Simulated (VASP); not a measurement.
# Lu (Im-3m) in VASP: a series of runs

Runs on Lu. Level: LDA. Tasks: single point.

Everything below comes from runs of VASP 6.6.1. Logs are shortened: lines on timing, memory, paths and dates and some standing lists are left out, and cuts for length are marked.

## (1) The cell of the first run

The structure is cubic, space group Im-3m (No. 229). Conventional cell: a = 3.122 Å, b = 3.122 Å, c = 3.122 Å, α = 90.00°, β = 90.00°, γ = 90.00°. Lu (site symmetry m-3m) has 14 Lu at 2.70 to 3.12 Å within 3.6 Å.

This isn't the form of Lu at room conditions, which is hcp.

## (2) Single point, LDA (15.22 Å³/atom)

INCAR reads:

```
ALGO = Normal ; EDIFF = 1E-6
ENCUT = 520 ; GGA = CA
ISIF = 2 ; ISMEAR = -1
LASPH = T ; LCHARG = T
LELF = T ; LREAL = F
LVHAR = T ; LWAVE = F
NBANDS = 18 ; NELM = 100
PREC = Accurate ; SIGMA = 0.1
```

KPOINTS reads:

```
k-points
0
Gamma
  14 14 14
```

POSCAR reads:

```
Lu
1.0
   -1.5611404173      1.5611404173      1.5611404173
    1.5611404173     -1.5611404173      1.5611404173
    1.5611404173      1.5611404173     -1.5611404173
Lu
1
Direct
    0.0000000000      0.0000000000      0.0000000000
```

Potentials or basis: VASP PAW PBE potentials, release 64 (Lu).

Started as:

```bash
cat potpaw_PBE.64/Lu/POTCAR > POTCAR
mpirun -np 1 vasp_std > vasp.out
```

OUTCAR:

```text
EDIFF = 1E-6
   ENCUT = 520
   GGA = CA
   ISIF = 2
   ISMEAR = -1
   LASPH = T
   LREAL = F
   NELM = 100
   PREC = Accurate

 ion  position               nearest neighbor table
   1  0.000  0.000  0.000-

  LATTYP: Found a body centered cubic cell.
 ALAT       =     3.1222808346

  Lattice vectors:

 A1 = (  -1.5611404173,   1.5611404173,   1.5611404173)
 A2 = (   1.5611404173,  -1.5611404173,   1.5611404173)
 A3 = (   1.5611404173,   1.5611404173,  -1.5611404173)

Analysis of symmetry for initial positions (statically):
=====================================================================
 Subroutine PRICEL returns:
 Original cell was already a primitive cell.

 Routine SETGRP: Setting up the symmetry group for a
 body centered cubic supercell.

 Subroutine GETGRP returns: Found 48 space group operations
 (whereof 48 operations were pure point group operations)
 out of a pool of 48 trial point group operations.

The static configuration has the point symmetry O_h .

Analysis of symmetry for dynamics (positions and initial velocities):
=====================================================================
 Subroutine PRICEL returns:
 Original cell was already a primitive cell.

 Routine SETGRP: Setting up the symmetry group for a
 body centered cubic supercell.

 Subroutine GETGRP returns: Found 48 space group operations
 (whereof 48 operations were pure point group operations)
 out of a pool of 48 trial point group operations.

The dynamic configuration has the point symmetry O_h .

 Subroutine INISYM returns: Found 48 space group operations
 (whereof 48 operations are pure point group operations),
 and found     1 'primitive' translations

----------------------------------------------------------------------------------------

                                     Primitive cell

  volume of cell :      15.2190

  direct lattice vectors                    reciprocal lattice vectors
    -1.561140417  1.561140417  1.561140417     0.000000000  0.320278685  0.320278685
     1.561140417 -1.561140417  1.561140417     0.320278685  0.000000000  0.320278685
     1.561140417  1.561140417 -1.561140417     0.320278685  0.320278685  0.000000000

  length of vectors
     2.703974521  2.703974521  2.703974521     0.452942460  0.452942460  0.452942460

  position of ions in fractional coordinates (direct lattice)
     0.000000000  0.000000000  0.000000000

  ion indices of the primitive-cell ions
   primitive index   ion index
                 1           1

----------------------------------------------------------------------------------------

 KPOINTS: k-points

Automatic generation of k-mesh.
 Grid dimensions read from file:
 generate k-points for:   14   14   14

 Generating k-lattice:

  Cartesian coordinates                     Fractional coordinates (reciprocal lattice)
     0.000000000  0.022877049  0.022877049     0.071428571  0.000000000  0.000000000
     0.022877049  0.000000000  0.022877049     0.000000000  0.071428571  0.000000000
     0.022877049  0.022877049  0.000000000     0.000000000  0.000000000  0.071428571

  Length of vectors
     0.032353033  0.032353033  0.032353033

  Shift w.r.t. Gamma in fractional coordinates (k-lattice)
     0.000000000  0.000000000  0.000000000

 Subroutine IBZKPT returns following result:
 ===========================================

 Found    104 irreducible k-points:

 Following reciprocal coordinates:
            Coordinates               Weight
  0.000000  0.000000  0.000000      1.000000
  0.071429  0.000000  0.000000     12.000000
  0.142857  0.000000  0.000000     12.000000
  0.214286  0.000000  0.000000     12.000000
  0.285714  0.000000  0.000000     12.000000
  0.357143  0.000000  0.000000     12.000000
[... 16 lines left out ...]
  0.285714  0.285714  0.000000     24.000000
  0.357143  0.285714 -0.000000     24.000000
 [... further k-points ...]
   k-points           NKPTS =    104   k-points in BZ     NKDIM =    104   number of bands    NBANDS=     18
   number of dos      NEDOS =    301   number of ions     NIONS =      1
   total plane-waves  NPLWV =   8000
   dimension x,y,z NGX =    20 NGY =   20 NGZ =   20
   dimension x,y,z NGXF=    40 NGYF=   40 NGZF=   40
   ions per type =               1
   NGX,Y,Z   is equivalent  to a cutoff of  12.30, 12.30, 12.30 a.u.
   NGXF,Y,Z  is equivalent  to a cutoff of  24.59, 24.59, 24.59 a.u.
 SYSTEM =  unknown system
   PREC   = accura    normal or accurate (medium, high low for compatibility)
   ISTART =      0    job   : 0-new  1-cont  2-samecut
   ICHARG =      2    charge: 1-file 2-atom 10-const
   ISPIN  =      1    spin polarized calculation?
   LNONCOLLINEAR =      F non collinear calculations
   LSORBIT =      F    spin-orbit coupling
   LASPH  =      T    aspherical Exc in radial PAW
   ENCUT  =  520.0 eV  38.22 Ry    6.18 a.u.   5.03  5.03  5.03*2*pi/ulx,y,z
   NELM   =    100;   NELMIN=  2; NELMDL= -5     # of ELM steps
   EDIFF  = 0.1E-05   stopping-criterion for ELM
   LREAL  =      F    real-space projection
   EDIFFG = 0.1E-04   stopping-criterion for IOM
   NSW    =      0    number of steps for IOM
   IBRION =     -1    ionic relax: 0-MD 1-quasi-New 2-CG
   NFREE  =      0    steps in history (QN), initial steepest desc. (CG)
   ISIF   =      2    stress and relaxation
   ISYM   =      2    0-nonsym 1-usesym 2-fastsym
   POTIM  = 0.5000    time-step for ionic-motion
   TEBEG  =    0.0;   TEEND  =   0.0 temperature during run
   PSTRESS=    0.0 pullay stress
   NELECT =      25.0000    total number of electrons
   NUPDOWN=      -1.0000    fix difference up-down
   EMIN   =  10.00;   EMAX   =-10.00  energy-range for DOS
   EFERMI =   0.00;   METHOD = LEGACY
   ISMEAR =    -1;   SIGMA  =   0.10  broadening in eV -4-tet -1-fermi 0-gaus
   EFERMI_NEDOS =   21; number of points for ismear=-14 and -15
   IALGO  =     38    algorithm
   IMIX   =      4    mixing-type and parameters
     AMIX     =   0.40;   BMIX     =  1.00
     AMIX_MAG =   1.60;   BMIX_MAG =  1.00
  volume/ion in A,a.u.               =      15.22       102.70
  Fermi-wavevector in a.u.,A,eV,Ry     =   1.931640  3.650270 50.766511  3.731233
  Thomas-Fermi vector in A             =   2.963582
   LORBIT       =      0    0 simple, 1 ext, 2 COOP (PROOUT), +10 PAW based schemes
   GGA     = CA    functional components
   LHFCALC =     F    Hartree Fock is set to
   AEXX    =    0.0000 exact exchange contribution
   IVDW    =     0    specifies the selected vdW correction
   LEPSILON=     F    determine dielectric tensor
   LRPA    =     F    only Hartree local field effects (RPA)
 non-spin polarized calculation
  energy-cutoff  :      520.00
  volume of cell :       15.22
 maximum number of plane-waves:       422
   NGX =  9   NGY =  9   NGZ =  9

 number of electron      25.0000007 magnetization

 Free energy of the ion-electron system (eV)
  ---------------------------------------------------
  ext. energy  EPLUGINS =         0.00000000
  ---------------------------------------------------
  free energy    TOTEN  =        -3.47005579 eV

  energy without entropy =       -3.42321491  energy(sigma->0) =       -3.44663535

 E-fermi :   4.8506     XC(G=0): -14.7460

 val. band max:        4.8270293218   @ k =   0.2143   0.2143   0.0714
 cond. band min:       4.8568774330   @ k =   0.1429   0.1429   0.1429
 fundamental gap:      0.0298481112
 Fermi energy:         4.8506483599

 k-point     1 :       0.0000    0.0000    0.0000
  band No.  band energies     occupation
      1     -50.6328      2.00000
      2     -19.8229      2.00000
      3     -19.8229      2.00000
      4     -19.8229      2.00000
      5      -2.0516      2.00000
      6      -0.0156      2.00000
[... 10 lines left out ...]
     17      11.6869      0.00000
     18      20.8367      0.00000

 k-point     2 :       0.0714    0.0000    0.0000
  band No.  band energies     occupation
      1     -50.6092      2.00000
      2     -20.0297      2.00000
      3     -19.8779      2.00000
      4     -19.8263      2.00000
      5      -1.7031      2.00000
      6      -0.0114      2.00000
[... 10 lines left out ...]
     17      11.6769      0.00000
     18      21.1784      0.00000

 k-point     3 :       0.1429    0.0000    0.0000
  band No.  band energies     occupation
      1     -50.5424      2.00000
      2     -20.5784      2.00000
      3     -20.0292      2.00000
      4     -19.8361      2.00000
      5      -0.7847      2.00000
      6       0.0038      2.00000
[... 10 lines left out ...]
     17      11.6932      0.00000
     18      22.0475      0.00000

 k-point     4 :       0.2143    0.0000    0.0000
  band No.  band energies     occupation
      1     -50.4447      2.00000
      2     -21.3061      2.00000
      3     -20.2410      2.00000
      4     -19.8506      2.00000
      5      -0.0244      2.00000
      6       0.0199      2.00000
[... 10 lines left out ...]
     17      11.8292      0.00000
     18      22.7567      0.00000

 k-point     5 :       0.2857    0.0000    0.0000
  band No.  band energies     occupation
      1     -50.3344      2.00000
      2     -22.0443      2.00000
      3     -20.4674      2.00000
      4     -19.8671      2.00000
      5       0.0303      2.00000
      6       0.0439      2.00000
[... 10 lines left out ...]
     17      12.5330      0.00000
     18      22.0069      0.00000

 k-point     6 :       0.3571    0.0000    0.0000
  band No.  band energies     occupation
      1     -50.2333      2.00000
      2     -22.6607      2.00000
      3     -20.6642      2.00000
      4     -19.8824      2.00000
      5       0.0319      2.00000
      6       0.1142      2.00000
[... 307 lines left out ...]
 k-point    21 :       0.2857    0.2143    0.0000
  band No.  band energies     occupation
      1     -50.1376      2.00000
      2     -22.6739      2.00000
      3     -21.2713      2.00000
      4     -20.1964      2.00000
      5       0.0852      2.00000
      6       0.1037      2.00000
[... 10 lines left out ...]
     17      18.1173      0.00000
     18      21.5226      0.00000

 k-point    22 :       0.3571    0.2143   -0.0000
  band No.  band energies     occupation
      1     -50.0987      2.00000
      2     -22.7661      2.00000
      3     -21.4842      2.00000
      4     -20.2186      2.00000
      5       0.0863      2.00000
      6       0.1055      2.00000
[... 10 lines left out ...]
     17      19.7013      0.00000
     18      20.5673      0.00000

 k-point    23 :       0.2857    0.2857    0.0000
  band No.  band energies     occupation
      1     -50.0931      2.00000
      2     -22.5879      2.00000
      3     -21.7116      2.00000
      4     -20.2513      2.00000
      5       0.0968      2.00000
      6       0.1140      2.00000
[... 10 lines left out ...]
     17      19.4785      0.00000
     18      20.7918      0.00000

 k-point    24 :       0.3571    0.2857   -0.0000
  band No.  band energies     occupation
      1     -50.0772      2.00000
      2     -22.4688      2.00000
      3     -21.9607      2.00000
      4     -20.2679      2.00000
      5       0.0965      2.00000
      6       0.1228      2.00000
[... 10 lines left out ...]
     17      18.7587      0.00000
     18      21.8497      0.00000

 [... further k-points ...]
[... 5 lines left out ...]
  --------------------------------------------------------------------------------------
  -------------------------------------------------------------------------------------
  Total        6.5887491      6.5887491      6.5887491      0.0000000      0.0000000      0.0000000
  in kB      693.6296686    693.6296686    693.6296686      0.0000000      0.0000000      0.0000000
  external PRESSURE =     693.6296686 kB  Pullay stress =       0.0000000 kB

 VOLUME and BASIS-vectors are now :
 -----------------------------------------------------------------------------
  energy-cutoff  :      520.00
  volume of cell :       15.22
      direct lattice vectors                 reciprocal lattice vectors
    -1.561140417  1.561140417  1.561140417     0.000000000  0.320278685  0.320278685
     1.561140417 -1.561140417  1.561140417     0.320278685  0.000000000  0.320278685
     1.561140417  1.561140417 -1.561140417     0.320278685  0.320278685  0.000000000

 POSITION                                       TOTAL-FORCE (eV/Angst)
 -----------------------------------------------------------------------------------
      0.00000      0.00000      0.00000         0.000000     -0.000000      0.000000
 -----------------------------------------------------------------------------------
    total drift:                                0.000000     -0.000000      0.000000

  FREE ENERGIE OF THE ION-ELECTRON SYSTEM (eV)
  ---------------------------------------------------
  free  energy   TOTEN  =        -3.4700557871 eV

  energy  without entropy=       -3.4232149139  energy(sigma->0) =       -3.44663535
```

Run time: 34 s. Hardware: 1 thread of AMD EPYC 7R43 (Zen 3), shared host; peak memory 0.11 GiB.

Results:

```
Free energy            : -3.4701 eV
Pressure               : 69.4 GPa
Band gap on the k mesh : zero (an odd number of electrons rules out a gap without spin polarisation)
```

Caveat: the cell stands under pressure; the PAW data sets were made with another functional, which shifts forces and pressure a little; spin-orbit coupling is left out, which moves the levels of the heavy elements.

(Continued in part 2 of 2.)

The gap in the log of VASP goes by the Fermi energy; the results here count the filled bands.